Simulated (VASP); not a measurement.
Here is a VASP 6.6.1 calculation.

File INCAR:

```
SYSTEM = MgO
  PREC = Accurate
  ENCUT = 520
  EDIFF = 1E-7
  ISMEAR = -1
  SIGMA = 0.1034
  LREAL = Auto
  LASPH = .TRUE.
  NELM = 100
  ALGO = Normal
  ISIF = 2
  LWAVE = .FALSE.
  LCHARG = .TRUE.
  GGA = PE
  LELF = .TRUE.
  LVHAR = .TRUE.
  NBANDS = 46
```

File KPOINTS:

```
Automatic mesh
0
Gamma
  2 2 2
  0.5 0.5 0.5
```

The input POSCAR:

```
MgO
1.0
    4.3264946021      0.0000000000      4.3264946021
    0.0000000000     -4.3264946021      4.3264946021
    4.3264946021     -4.3264946021      0.0000000000
Mg O
8 8
Direct
   -0.0040770882      0.0174812422      0.5061791823
    0.0019231504      0.5664154761      0.4435529630
    0.5162793914      0.0489826105      0.4771111927
    0.5015046128      0.5388861456      0.4891403306
   -0.0146483483      0.0889052305     -0.0391416182
    0.0058215720      0.5011116850     -0.0040977747
    0.4688914899      0.0276227087      0.0348780049
    0.4920647535      0.5707240450     -0.0522343192
    0.7311658261      0.7831869242      0.2531441966
    0.7612610908      0.3050712231      0.2124891129
    0.2126411991      0.8452061857      0.2343927575
    0.3028799572      0.3112294418      0.1934999525
    0.7615480436      0.7912815836      0.7044489316
    0.7944669568      0.2983574738      0.6720766504
    0.2064277393      0.8090805194      0.7593892521
    0.2693955748      0.2979115008      0.6972403244
```

Potentials or basis: VASP PAW PBE potentials, release 64 (Mg, O).

The run is started by

```bash
$ cat potpaw_PBE.64/Mg/POTCAR potpaw_PBE.64/O/POTCAR > POTCAR
$ mpirun -np 1 vasp_std > vasp.out
```

Question: Predict the band gap on the k mesh.

Answer: 4.66 eV.

Question: Predict the pressure.

Answer: -1.0 GPa.

Stress tensor (GPa, compression positive):
```
-3.10  0.02 -0.09
 0.02 -1.60 -1.14
-0.09 -1.14  1.60
```

Caveat: the k points lie up to 0.63 Å⁻¹ apart; the atoms stand as in a frame of molecular dynamics; a shifted mesh leaves out Γ, where band edges can lie; forces of over 1 eV/Å act on the atoms, so gaps and moduli don't describe the material at rest. A k mesh can miss the band edges.

The PBE single point behind this (16 atoms in its input) took 5.2 min on one MPI rank of Intel Xeon Platinum 8124M (Skylake/Cascade Lake). The host was shared, so the time is rough.
